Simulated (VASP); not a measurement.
Wanted: the native input for a VASP 6.6.1 run.

* Task: relaxation of cell and atoms
* Functional: r2SCAN
* Potentials or basis: VASP PAW PBE potentials, release 64 (Si, Ge_d)
* Cutoff: 550 eV
* k mesh: 12 × 12 × 4
* Occupations: gaussian, width 0.02 eV
* Spin: no spin polarisation
* Dipole correction: no
* Further INCAR settings: ALGO = Normal; EDIFF = 1e-07; IBRION = 2; EDIFFG = -0.01; NSW = 100; ISIF = 3

Crystal: SiGe.

```
Si Ge
1.0
     3.90445    0.00000    0.00000
    -1.95223    3.38135    0.00000
     0.00000    0.00000    6.45078
Si Ge
2 2
Direct
  0.66667 0.33333 0.87461
  0.33333 0.66667 0.37461
  0.66667 0.33333 0.50039
  0.33333 0.66667 0.00039
```

One way to write it, as run:

POSCAR

```
SiGe
1.0
    3.9044512986      0.0000000000      0.0000000000
   -1.9522256493      3.3813540124      0.0000000000
    0.0000000000      0.0000000000      6.4507830000
Si Ge
2 2
Direct
    0.6666666700      0.3333333300      0.8746070000
    0.3333333300      0.6666666700      0.3746070000
    0.6666666700      0.3333333300      0.5003920000
    0.3333333300      0.6666666700      0.0003920000
```

INCAR.step1

```
PREC = Accurate
ENCUT = 550
ISMEAR = 0
SIGMA = 0.02
LREAL = F
LASPH = T
NELM = 120
GGA = PE
ALGO = Normal
EDIFF = 1E-5
LWAVE = T
LCHARG = F
GGA_COMPAT = F
IBRION = 2
ISIF = 3
EDIFFG = -0.005
NELMIN = 4
NSW = 100
```

INCAR.step2

```
PREC = Accurate
ENCUT = 550
EDIFF = 1E-7
ISMEAR = 0
SIGMA = 0.02
LREAL = F
LASPH = T
NELM = 120
ALGO = Normal
ISIF = 3
LWAVE = F
LCHARG = F
METAGGA = R2SCAN
LMIXTAU = T
IBRION = 2
NSW = 100
EDIFFG = -0.01
ISTART = 1
GGA_COMPAT = F
NELMIN = 4
```

KPOINTS

```
regular mesh
0
Gamma
  12 12 4
```

Potentials or basis: VASP PAW PBE potentials, release 64 (Si, Ge_d).

The run is started by

```sh
$ cat potpaw_PBE.64/Si/POTCAR potpaw_PBE.64/Ge_d/POTCAR > POTCAR
$ cp INCAR.step1 INCAR
$ mpirun -np 1 vasp_std > vasp.out
$ cp INCAR.step2 INCAR
$ mpirun -np 1 vasp_std > vasp.out
```

Results of the run:

| Quantity | Value |
| --- | --- |
| Relaxed volume | 21.30 Å³/atom |
| Relaxed cell | a = 3.905 Å, b = 3.905 Å, c = 6.452 Å, α = 90.00°, β = 90.00°, γ = 120.00° |
| Space group after relaxing (to 0.1 Å) | P6_3mc (No. 186) |
| Energy gained by relaxing | 0.0 meV/atom |
| Ionic steps | 2 |
| Pressure after relaxing | 0.0 GPa |
| Band gap on the k mesh | 0.66 eV (least direct gap 0.77 eV) |

Caveat: semilocal functionals underestimate gaps, and a narrow one can read as zero; the PAW data sets were made with another functional, which shifts forces and pressure a little.

Wall time 26 min on 1 thread of Intel Xeon 8259CL, on a shared host, peak memory 0.29 GiB.
